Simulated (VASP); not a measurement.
## Mn: single point with PBE

The system is Mn.

```xyz
1
Lattice="-1.3635 1.3635 1.3635 1.3635 -1.3635 1.3635 1.3635 1.3635 -1.3635" Properties=species:S:1:pos:R:3 pbc="T T T"
Mn    0.0000    0.0000    0.0000
```

```yaml
Program: VASP 6.6.1
Task: single point
Functional: PBE
Potentials_or_basis: VASP PAW PBE potentials, release 64 (Mn_pv)
Cutoff: 520 eV
k_mesh: 28 × 28 × 28
Occupations: fermi-dirac, width 0.0612256 eV
Spin: no spin polarisation
```

```json
{"Pressure": "19.5 GPa"}
```

Levels at points of the mesh, in eV from the Fermi level:
| k point | band 4 | band 5 | band 6 | band 7 | band 8 | band 9 |
| --- | --- | --- | --- | --- | --- | --- |
| (0.00, 0.00, 0.00) | -8.94 | -1.74 | -1.74 | -1.74 | 0.35 | 0.35 |
| (0.50, 0.00, 0.00) | -5.33 | -3.32 | 0.36 | 0.69 | 0.73 | 2.09 |
| (0.50, 0.50, 0.50) | -5.23 | -5.23 | 1.69 | 1.69 | 1.69 | 11.11 |

It took 23 s on 1 thread of Intel(R) Xeon(R) 6975P-C (Granite Rapids), with other jobs on the host, peak memory 0.18 GiB.

Caveat: the run has no spin polarisation. Spin polarisation is off, so any magnetic state and its effect on volume and gap are missing.
